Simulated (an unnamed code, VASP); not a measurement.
**NiO: VASP beside the unnamed code**

File INCAR:

```
PREC = Accurate
ENCUT = 700
EDIFF = 1E-6
ISMEAR = 0
SIGMA = 0.05
LREAL = F
LASPH = T
NELM = 200
ALGO = Normal
ISIF = 2
LWAVE = F
LCHARG = T
ISPIN = 2
MAGMOM = 1.89 0.13
LORBIT = 11
LMAXMIX = 4
LDAU = T
LDAUTYPE = 2
LDAUL = 2 -1
LDAUU = 6.2 0
LDAUJ = 0 0
LDAUPRINT = 1
GGA = PE
LELF = T
LVHAR = T
NBANDS = 23
GGA_COMPAT = F
```

Contents of KPOINTS:

```
regular mesh
0
Gamma
  10 10 10
```

The input POSCAR:

```
NiO
1.0
    0.0000000000      2.3215458109      2.3215458109
    2.3215458109      0.0000000000      2.3215458109
    2.3215458109      2.3215458109      0.0000000000
Ni O
1 1
Direct
    0.0000000000      0.0000000000      0.0000000000
    0.2500000000      0.2500000000      0.2500000000
```

Input for the unnamed code:

```yaml
crystal:
  lattice:
    - [0.0, 2.3215458109, 2.3215458109]
    - [2.3215458109, 0.0, 2.3215458109]
    - [2.3215458109, 2.3215458109, 0.0]
  atoms:
    - { symbol: Ni, position: [0.0, 0.0, 0.0], spin: 1.87 }
    - { symbol: O, position: [0.25, 0.25, 0.25] }
basis:
  ecutwfc: 420
  ecutrho_ratio: 4
kpoints:
  mp_grid: { grid: [10, 10, 10] }
hamiltonian:
  xc: pbe
  hubbard:
    sites:
      - { species: Ni, l: d, u_eff: 6.2, starting_ns: start.occupation_matrices }
    ns_hold: { iters: 6 }
scf:
  occupations: { method: gaussian, width: 0.05 }
  lower_state_search: "off"
output:
  forces: true
  stress: true
  eigenvalues: true
  populations: true
  hubbard: { sites: [{ species: Ni, l: d }] }
magnetization:
  spin_polarized: true
```

Alike in both runs: task single point; functional PBE; k mesh 10 × 10 × 10; occupations gaussian, width 0.05 eV; collinear spin; Hubbard terms Ni d U = 6.2 eV.

|  | VASP | unnamed code |
| --- | --- | --- |
| version | VASP 6.6.1 | unnamed code |
| potentials or method | VASP PAW PBE potentials, release 64 (Ni_sv_GW, O) | scalar-relativistic, plane waves, PAW |
| plane-wave cutoff (eV) | 700 | 420 |
| valence electrons in the cell | 24 | 24 |

```csv
,VASP,unnamed code,unnamed code less VASP
pressure (GPa),-11.3,0.5,+11.81
net moment per atom (μB),1.00,1.00,-0.001
size of the moment on the site where the two differ most (μB),0.26,0.12,-0.149
```

Site moments also hang on the region over which each program counts them. The programs project onto different local orbitals, so the same U acts differently, and such runs can settle in different states. The unnamed code's warnings: symmetry narrowed by occupation matrices.

Run times:

- unnamed code: 20 s of wall time on 2 threads of an Arm Neoverse V2, started by `dft run input.yaml --threads 2 --pin off --max-ram 2662MiB --backend cpu --events-out ev --progress --plain --runs-dir out`.

Each run was timed once on a host shared with other jobs, which can slow it. A time includes anything else that the run computed. The unnamed code was a development build.
